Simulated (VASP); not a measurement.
# Pb2SeS (an interface model) in VASP: single point with PBE

Aim: the single point of Pb2SeS (an interface model) with PBE.

Program: VASP 6.6.1. These are calculated values, not measurements. Logs are shortened: lines on timing, memory, paths and dates and some standing lists are left out, and cuts for length are marked.

## Step 1: The cell of the first run

The cell holds layers of an interface, 16 atoms: a = 4.249 Å, b = 4.249 Å, c = 24.430 Å, α = 90.00°, β = 90.00°, γ = 90.00°.

## Step 2: Single point, PBE

INCAR reads:

```
SYSTEM = Pb2SeS
  PREC = Accurate
  ENCUT = 400
  EDIFF = 1E-6
  ISMEAR = 0
  SIGMA = 0.03
  LREAL = .FALSE.
  LASPH = .TRUE.
  NELM = 120
  ALGO = Normal
  ISIF = 2
  LWAVE = .FALSE.
  LCHARG = .FALSE.
  GGA = PE
  NBANDS = 94
  GGA_COMPAT = .FALSE.
```

KPOINTS reads:

```
Automatic mesh
0
G
  6 6 1
  0 0 0
```

POSCAR reads:

```
Pb2SeS
1.0
    4.2489157030      0.0000000000      0.0000000000
    0.0000000000      4.2489157030      0.0000000000
    0.0000000000      0.0000000000     24.4298861347
Pb S Se
8 4 4
Direct
    0.0000000000      0.0000000000      0.0015331622
    0.5000000000      0.5000000000      0.1230604136
    0.0000000000      0.0000000000      0.2458856947
    0.5000000000      0.5000000000      0.3674129461
    0.0000000000      0.0000000000      0.4917006524
    0.5000000000      0.5000000000      0.6215160979
    0.0000000000      0.0000000000      0.7474300104
    0.5000000000      0.5000000000      0.8772454559
    0.5000000000      0.5000000000      0.0004025446
    0.0000000000      0.0000000000      0.1236823538
    0.5000000000      0.5000000000      0.2452637545
    0.0000000000      0.0000000000      0.3685435637
    0.5000000000      0.5000000000      0.4936456549
    0.0000000000      0.0000000000      0.6202774488
    0.5000000000      0.5000000000      0.7486686595
    0.0000000000      0.0000000000      0.8753004534
```

Potentials or basis: VASP PAW PBE potentials, release 64 (Pb_d, S, Se).

Run with:

```
$ cat potpaw_PBE.64/Pb_d/POTCAR potpaw_PBE.64/S/POTCAR potpaw_PBE.64/Se/POTCAR > POTCAR
$ mpirun -np 1 vasp_std > vasp.out
```

OUTCAR:

```text
SYSTEM = Pb2SeS
   PREC = Accurate
   ENCUT = 400
   EDIFF = 1E-6
   ISMEAR = 0
   LREAL = .FALSE.
   LASPH = .TRUE.
   NELM = 120
   ISIF = 2
   GGA = PE

 ion  position               nearest neighbor table
   1  0.000  0.000  0.002-  10 2.98   9 3.00   9 3.00   9 3.00   9 3.00  16 3.08
   2  0.500  0.500  0.123-  11 2.99   9 3.00  10 3.00  10 3.00  10 3.00  10 3.00
   3  0.000  0.000  0.246-  10 2.99  12 3.00  11 3.00  11 3.00  11 3.00  11 3.00
   4  0.500  0.500  0.367-  11 2.98  12 3.00  12 3.00  12 3.00  12 3.00  13 3.08
   5  0.000  0.000  0.492-  13 3.00  13 3.00  13 3.00  13 3.00  12 3.01  14 3.14
   6  0.500  0.500  0.622-  14 3.00  14 3.00  14 3.00  14 3.00  15 3.11  13 3.12
[... 8 lines left out ...]
  15  0.500  0.500  0.749-   7 3.00   7 3.00   7 3.00   7 3.00   6 3.11   8 3.14
  16  0.000  0.000  0.875-   8 3.00   8 3.00   8 3.00   8 3.00   1 3.08   7 3.12

  LATTYP: Found a simple tetragonal cell.
 ALAT       =     4.2489157030
 C/A-ratio  =     5.7496754095

  Lattice vectors:

 A1 = (   4.2489157030,   0.0000000000,   0.0000000000)
 A2 = (   0.0000000000,   4.2489157030,   0.0000000000)
 A3 = (   0.0000000000,   0.0000000000,  24.4298861347)

Analysis of symmetry for initial positions (statically):
=====================================================================
 Subroutine PRICEL returns:
 Original cell was already a primitive cell.

 Routine SETGRP: Setting up the symmetry group for a
 simple tetragonal supercell.

 Subroutine GETGRP returns: Found 16 space group operations
 (whereof  8 operations were pure point group operations)
 out of a pool of 16 trial point group operations.

The static configuration has the point symmetry C_4v.
 The point group associated with its full space group is D_4h.

Analysis of symmetry for dynamics (positions and initial velocities):
=====================================================================
 Subroutine PRICEL returns:
 Original cell was already a primitive cell.

 Routine SETGRP: Setting up the symmetry group for a
 simple tetragonal supercell.

 Subroutine GETGRP returns: Found 16 space group operations
 (whereof  8 operations were pure point group operations)
 out of a pool of 16 trial point group operations.

The dynamic configuration has the point symmetry C_4v.
 The point group associated with its full space group is D_4h.

 Subroutine INISYM returns: Found 16 space group operations
 (whereof  8 operations are pure point group operations),
 and found     1 'primitive' translations

----------------------------------------------------------------------------------------

                                     Primitive cell

  volume of cell :     441.0397

  direct lattice vectors                    reciprocal lattice vectors
     4.248915703  0.000000000  0.000000000     0.235354163  0.000000000  0.000000000
     0.000000000  4.248915703  0.000000000     0.000000000  0.235354163  0.000000000
     0.000000000  0.000000000 24.429886135     0.000000000  0.000000000  0.040933470

  length of vectors
     4.248915703  4.248915703 24.429886135     0.235354163  0.235354163  0.040933470

  position of ions in fractional coordinates (direct lattice)
     0.000000000  0.000000000  0.001533162
     0.500000000  0.500000000  0.123060414
     0.000000000  0.000000000  0.245885695
     0.500000000  0.500000000  0.367412946
     0.000000000  0.000000000  0.491700652
     0.500000000  0.500000000  0.621516098
[... 8 lines left out ...]
     0.500000000  0.500000000  0.748668659
     0.000000000  0.000000000  0.875300453

  ion indices of the primitive-cell ions
   primitive index   ion index
                 1           1
                 2           2
                 3           3
                 4           4
                 5           5
                 6           6
[... 8 lines left out ...]
                15          15
                16          16

----------------------------------------------------------------------------------------

 KPOINTS: Automatic mesh

Automatic generation of k-mesh.
 Grid dimensions read from file:
 generate k-points for:    6    6    1

 Generating k-lattice:

  Cartesian coordinates                     Fractional coordinates (reciprocal lattice)
     0.039225694  0.000000000  0.000000000     0.166666667  0.000000000  0.000000000
     0.000000000  0.039225694  0.000000000     0.000000000  0.166666667  0.000000000
     0.000000000  0.000000000  0.040933470     0.000000000  0.000000000  1.000000000

  Length of vectors
     0.039225694  0.039225694  0.040933470

  Shift w.r.t. Gamma in fractional coordinates (k-lattice)
     0.000000000  0.000000000  0.000000000

 Subroutine IBZKPT returns following result:
 ===========================================

 Found     10 irreducible k-points:

 Following reciprocal coordinates:
            Coordinates               Weight
  0.000000  0.000000  0.000000      1.000000
  0.166667  0.000000  0.000000      4.000000
  0.333333  0.000000  0.000000      4.000000
  0.500000  0.000000  0.000000      2.000000
  0.166667  0.166667  0.000000      4.000000
  0.333333  0.166667  0.000000      8.000000
  0.500000  0.166667  0.000000      4.000000
  0.333333  0.333333  0.000000      4.000000
  0.500000  0.333333  0.000000      4.000000
  0.500000  0.500000  0.000000      1.000000
   k-points           NKPTS =     10   k-points in BZ     NKDIM =     10   number of bands    NBANDS=     94
   number of dos      NEDOS =    301   number of ions     NIONS =     16
   total plane-waves  NPLWV = 125440
   dimension x,y,z NGX =    28 NGY =   28 NGZ =  160
   dimension x,y,z NGXF=    56 NGYF=   56 NGZF=  320
   ions per type =               8   4   4
   NGX,Y,Z   is equivalent  to a cutoff of  10.96, 10.96, 10.89 a.u.
   NGXF,Y,Z  is equivalent  to a cutoff of  21.91, 21.91, 21.78 a.u.
 SYSTEM =  Pb2SeS
   PREC   = accura    normal or accurate (medium, high low for compatibility)
   ISTART =      0    job   : 0-new  1-cont  2-samecut
   ICHARG =      2    charge: 1-file 2-atom 10-const
   ISPIN  =      1    spin polarized calculation?
   LNONCOLLINEAR =      F non collinear calculations
   LSORBIT =      F    spin-orbit coupling
   LASPH  =      T    aspherical Exc in radial PAW
   ENCUT  =  400.0 eV  29.40 Ry    5.42 a.u.   6.93  6.93 39.84*2*pi/ulx,y,z
   NELM   =    120;   NELMIN=  2; NELMDL= -5     # of ELM steps
   EDIFF  = 0.1E-05   stopping-criterion for ELM
   LREAL  =      F    real-space projection
   EDIFFG = 0.1E-04   stopping-criterion for IOM
   NSW    =      0    number of steps for IOM
   IBRION =     -1    ionic relax: 0-MD 1-quasi-New 2-CG
   NFREE  =      0    steps in history (QN), initial steepest desc. (CG)
   ISIF   =      2    stress and relaxation
   ISYM   =      2    0-nonsym 1-usesym 2-fastsym
   POTIM  = 0.5000    time-step for ionic-motion
   TEBEG  =    0.0;   TEEND  =   0.0 temperature during run
   PSTRESS=    0.0 pullay stress
   NELECT =     160.0000    total number of electrons
   NUPDOWN=      -1.0000    fix difference up-down
   EMIN   =  10.00;   EMAX   =-10.00  energy-range for DOS
   EFERMI =   0.00;   METHOD = LEGACY
   ISMEAR =     0;   SIGMA  =   0.03  broadening in eV -4-tet -1-fermi 0-gaus
   EFERMI_NEDOS =   21; number of points for ismear=-14 and -15
   IALGO  =     38    algorithm
   IMIX   =      4    mixing-type and parameters
     AMIX     =   0.40;   BMIX     =  1.00
     AMIX_MAG =   1.60;   BMIX_MAG =  1.00
  volume/ion in A,a.u.               =      27.56       186.02
  Fermi-wavevector in a.u.,A,eV,Ry     =   1.167586  2.206418 18.548243  1.363257
  Thomas-Fermi vector in A             =   2.304084
   LORBIT       =      0    0 simple, 1 ext, 2 COOP (PROOUT), +10 PAW based schemes
   GGA     = PE    functional components
   LHFCALC =     F    Hartree Fock is set to
   AEXX    =    0.0000 exact exchange contribution
   IVDW    =     0    specifies the selected vdW correction
   LEPSILON=     F    determine dielectric tensor
   LRPA    =     F    only Hartree local field effects (RPA)
 non-spin polarized calculation
 Gauss-broadening in eV      SIGMA  =   0.03
  energy-cutoff  :      400.00
  volume of cell :      441.04
 maximum number of plane-waves:      8074
 NGX is ok and might be reduce to    28
   NGX = 13   NGY = 13   NGZ = 79

 number of electron     160.0000069 magnetization

 Free energy of the ion-electron system (eV)
  ---------------------------------------------------
  ext. energy  EPLUGINS =         0.00000000
  ---------------------------------------------------
  free energy    TOTEN  =       -67.58229087 eV

  energy without entropy =      -67.58229087  energy(sigma->0) =      -67.58229087

 E-fermi :   5.5378     XC(G=0):  -9.5700

 val. band max:        5.4028133550   @ k =   0.5000   0.0000   0.0000
 cond. band min:       5.6795091118   @ k =   0.5000   0.0000   0.0000
 fundamental gap:      0.2766957568
 Fermi energy:         5.5377826345

 k-point     1 :       0.0000    0.0000    0.0000
  band No.  band energies     occupation
      1     -11.6582      2.00000
      2     -11.6138      2.00000
      3     -11.5846      2.00000
      4     -11.5749      2.00000
      5     -11.5740      2.00000
      6     -11.5569      2.00000
[... 84 lines left out ...]
     91      10.0447      0.00000
     92      10.0487      0.00000

 k-point     2 :       0.1667    0.0000    0.0000
  band No.  band energies     occupation
      1     -11.6430      2.00000
      2     -11.6020      2.00000
      3     -11.5764      2.00000
      4     -11.5678      2.00000
      5     -11.5675      2.00000
      6     -11.5571      2.00000
[... 84 lines left out ...]
     91       9.1786      0.00000
     92       9.1907      0.00000

 k-point     3 :       0.3333    0.0000    0.0000
  band No.  band energies     occupation
      1     -11.6106      2.00000
      2     -11.5821      2.00000
      3     -11.5674      2.00000
      4     -11.5647      2.00000
      5     -11.5629      2.00000
      6     -11.5617      2.00000
[... 84 lines left out ...]
     91       7.8789      0.00000
     92       7.9349      0.00000

 k-point     4 :       0.5000    0.0000    0.0000
  band No.  band energies     occupation
      1     -11.5839      2.00000
      2     -11.5839      2.00000
      3     -11.5721      2.00000
      4     -11.5721      2.00000
      5     -11.5622      2.00000
      6     -11.5622      2.00000
[... 84 lines left out ...]
     91       7.2280      0.00000
     92       7.2281      0.00000

 k-point     5 :       0.1667    0.1667    0.0000
  band No.  band energies     occupation
      1     -11.6334      2.00000
      2     -11.5943      2.00000
      3     -11.5684      2.00000
      4     -11.5648      2.00000
      5     -11.5638      2.00000
      6     -11.5617      2.00000
[... 84 lines left out ...]
     91       8.2581      0.00000
     92       8.4147      0.00000

 k-point     6 :       0.3333    0.1667    0.0000
  band No.  band energies     occupation
      1     -11.6166      2.00000
      2     -11.5886      2.00000
      3     -11.5814      2.00000
      4     -11.5707      2.00000
      5     -11.5647      2.00000
      6     -11.5566      2.00000
[... 84 lines left out ...]
     91       8.3950      0.00000
     92       8.4023      0.00000

 k-point     7 :       0.5000    0.1667    0.0000
  band No.  band energies     occupation
      1     -11.6041      2.00000
      2     -11.6041      2.00000
      3     -11.5789      2.00000
      4     -11.5789      2.00000
      5     -11.5600      2.00000
      6     -11.5600      2.00000
[... 84 lines left out ...]
     91       8.4632      0.00000
     92       8.4653      0.00000

 k-point     8 :       0.3333    0.3333    0.0000
  band No.  band energies     occupation
      1     -11.6365      2.00000
      2     -11.6234      2.00000
      3     -11.5982      2.00000
      4     -11.5912      2.00000
      5     -11.5717      2.00000
      6     -11.5592      2.00000
[... 84 lines left out ...]
     91       9.0867      0.00000
     92       9.1043      0.00000

 k-point     9 :       0.5000    0.3333    0.0000
  band No.  band energies     occupation
      1     -11.6442      2.00000
      2     -11.6442      2.00000
      3     -11.6073      2.00000
      4     -11.6073      2.00000
      5     -11.5709      2.00000
      6     -11.5709      2.00000
[... 84 lines left out ...]
     91       9.4910      0.00000
     92       9.4968      0.00000

 k-point    10 :       0.5000    0.5000    0.0000
  band No.  band energies     occupation
      1     -11.6633      2.00000
      2     -11.6633      2.00000
      3     -11.6243      2.00000
      4     -11.6243      2.00000
      5     -11.5764      2.00000
      6     -11.5764      2.00000
[... 84 lines left out ...]
     91       9.4341      0.00000
     92       9.4341      0.00000
 [bands above 92 left out]

------------------------ aborting loop because EDIFF is reached ----------------------------------------

  FORCE on cell =-STRESS in cart. coord.  units (eV):
  Direction    XX          YY          ZZ          XY          YZ          ZX
  --------------------------------------------------------------------------------------
  -------------------------------------------------------------------------------------
  Total        7.2350007      7.2350007      2.1671866      0.0000000      0.0000000      0.0000000
  in kB       26.2827912     26.2827912      7.8728001      0.0000000      0.0000000      0.0000000
  external PRESSURE =      20.1461275 kB  Pullay stress =       0.0000000 kB

 VOLUME and BASIS-vectors are now :
 -----------------------------------------------------------------------------
  energy-cutoff  :      400.00
  volume of cell :      441.04
      direct lattice vectors                 reciprocal lattice vectors
     4.248915703  0.000000000  0.000000000     0.235354163  0.000000000  0.000000000
     0.000000000  4.248915703  0.000000000     0.000000000  0.235354163  0.000000000
     0.000000000  0.000000000 24.429886135     0.000000000  0.000000000  0.040933470

 POSITION                                       TOTAL-FORCE (eV/Angst)
 -----------------------------------------------------------------------------------
      0.00000      0.00000      0.03745         0.000000      0.000000      0.008896
      2.12446      2.12446      3.00635        -0.000000      0.000000     -0.008797
      0.00000      0.00000      6.00696         0.000000     -0.000000      0.008797
      2.12446      2.12446      8.97586         0.000000     -0.000000     -0.008896
      0.00000      0.00000     12.01219         0.000000      0.000000      0.003198
      2.12446      2.12446     15.18357         0.000000      0.000000     -0.002560
[... 8 lines left out ...]
      2.12446      2.12446     18.28989        -0.000000     -0.000000      0.005101
      0.00000      0.00000     21.38349         0.000000      0.000000     -0.006603
 -----------------------------------------------------------------------------------
    total drift:                                0.000000      0.000000     -0.000026

  FREE ENERGIE OF THE ION-ELECTRON SYSTEM (eV)
  ---------------------------------------------------
  free  energy   TOTEN  =       -67.5822908677 eV

  energy  without entropy=      -67.5822908677  energy(sigma->0) =      -67.58229087
```

It took 7 min on 1 thread of Oxide Virtual Turin-like, shared host; peak memory 0.44 GiB.

What came out:

- Free energy: -67.5823 eV
- Pressure: 2.0 GPa
- Largest force: 0.010 eV/Å
- Band gap on the k mesh: 0.28 eV

Forces in eV/Å, atoms in the order of the input:
```
Pb   0.000  0.000  0.009
Pb   0.000  0.000 -0.009
Pb   0.000  0.000  0.009
Pb   0.000  0.000 -0.009
Pb   0.000  0.000  0.003
Pb   0.000  0.000 -0.003
Pb   0.000  0.000  0.003
Pb   0.000  0.000 -0.003
S    0.000  0.000  0.009
S    0.000  0.000 -0.010
S    0.000  0.000  0.010
S    0.000  0.000 -0.009
Se   0.000  0.000  0.007
Se   0.000  0.000 -0.005
Se   0.000  0.000  0.005
Se   0.000  0.000 -0.007
```

Stress tensor (GPa, compression positive):
```
2.63 0.00 0.00
0.00 2.63 0.00
0.00 0.00 0.79
```

Caveat: spin-orbit coupling is left out, which moves the levels of the heavy elements.
